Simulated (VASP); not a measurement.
Here is a VASP 6.6.1 calculation.

File INCAR:

```
SYSTEM = Ca2AsI
  ALGO = Normal
  EDIFF = 1E-6
  ENCUT = 500
  GGA = CA
  GGA_COMPAT = .FALSE.
  ISIF = 2
  ISMEAR = 0
  LASPH = .TRUE.
  LCHARG = .FALSE.
  LREAL = .FALSE.
  LWAVE = .FALSE.
  NBANDS = 24
  NELM = 120
  PREC = Accurate
  SIGMA = 0.05
```

The input KPOINTS:

```
k-points
0
G
  6 6 6
  0 0 0
```

The input POSCAR:

```
Ca2AsI
1.0
    2.1984991988      1.2693041043      7.4300000000
   -2.1984991988      1.2693041043      7.4300000000
    0.0000000000     -2.5386082085      7.4300000000
Ca As I
2 1 1
Direct
    0.2313000000      0.2313000000      0.2313000000
    0.7687000000      0.7687000000      0.7687000000
    0.5000000000      0.5000000000      0.5000000000
    0.0000000000      0.0000000000      0.0000000000
```

Potentials or basis: VASP PAW LDA potentials, release 64 (Ca_sv, As, I).

Run with:

```console
$ cat potpaw_LDA.64/Ca_sv/POTCAR potpaw_LDA.64/As/POTCAR potpaw_LDA.64/I/POTCAR > POTCAR
$ mpirun -np 1 vasp_std > vasp.out
```

**Question.** Estimate the pressure.

**Answer.** -2.9 GPa.

**Question.** What does it give for the band gap on the k mesh?

**Answer.** 1.45 eV (least direct gap 1.74 eV).

**Question.** What does it give for the largest force?

**Answer.** 0.082 eV/Å.

Forces in eV/Å, atoms in the order of the input:
```
Ca   0.000  0.000 -0.082
Ca   0.000  0.000  0.082
As   0.000  0.000  0.000
I    0.000  0.000  0.000
```

Caveat: spin-orbit coupling is left out, which moves the levels of the heavy elements. A k mesh can miss the band edges.

The LDA single point behind this (4 atoms in its input) took 3.5 min (wall time) on one MPI rank of Intel Xeon 8481C. The host was shared with other jobs, which can slow a run.
